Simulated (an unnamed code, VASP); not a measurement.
## Rb: VASP beside the unnamed code

The input INCAR:

```
SYSTEM = Rb
  PREC = Accurate
  ENCUT = 520
  EDIFF = 1E-6
  ISMEAR = -1
  SIGMA = 0.05
  LREAL = .False.
  LASPH = .True.
  NELM = 100
  ALGO = Normal
  ISIF = 2
  LWAVE = .False.
  LCHARG = .False.
  NBANDS = 10
```

KPOINTS

```
regular mesh
0
Gamma
  10 10 10
  0 0 0
```

The input POSCAR:

```
Rb
1.0
    3.7893682970      0.0000000000      0.0000000000
    0.0000000000      3.7893682970      0.0000000000
    0.0000000000      0.0000000000      3.7893682970
Rb
1
Direct
    0.0000000000      0.0000000000      0.0000000000
```

Input for the unnamed code:

```yaml
crystal:
  lattice:
    - [3.789368297, 0.0, 0.0]
    - [0.0, 3.789368297, 0.0]
    - [0.0, 0.0, 3.789368297]
  atoms:
    - { symbol: Rb, position: [0.0, 0.0, 0.0] }
kpoints:
  mp_grid: { grid: [10, 10, 10] }
scf:
  occupations: { method: fermi_dirac, width: 0.05 }
hamiltonian:
  xc: lda
  pseudopotentials: { kind: all_electron, lapw: { basis_error: 0.001 } }
output:
  forces: true
  stress: true
  eigenvalues: true
  populations: true
```

Change from the starting cell: volume scaled by 0.65, LAPW.

Alike in both runs: task single point; functional LDA; k mesh 10 × 10 × 10; occupations fermi-dirac, width 0.05 eV; no spin polarisation.

|  | VASP | unnamed code |
| --- | --- | --- |
| version | VASP 6.6.1 | unnamed code |
| potentials or method | VASP PAW LDA potentials, release 64 (Rb_sv), cutoff 520 eV | all-electron LAPW, scalar-relativistic |

```tsv
	VASP	unnamed code	unnamed code less VASP
pressure (GPa)	2.7	2.7	0.00
```

LDA's correlation is that of Perdew and Zunger in VASP and of Perdew and Wang (1992) in the unnamed code. The unnamed code ran all-electron here, and VASP with PAW potentials.

Run times:

|  | VASP | unnamed code |
| --- | --- | --- |
| wall time | not given | 3.8 s |
| run on | 1 core | 1 thread |
| processor | Intel Xeon 6975P-C (Granite Rapids) | Arm Neoverse V1 |
| launch command | `mpirun -np 1 vasp_std > vasp.out` | `dft run input.yaml --threads 1 --pin off --max-ram 2048MiB --backend cpu --events-out ev --progress --plain --runs-dir out` |

Each time is that of a single run on a host shared with other jobs, which can slow it. A run may also have computed things that aren't shown. The unnamed code was a development build.
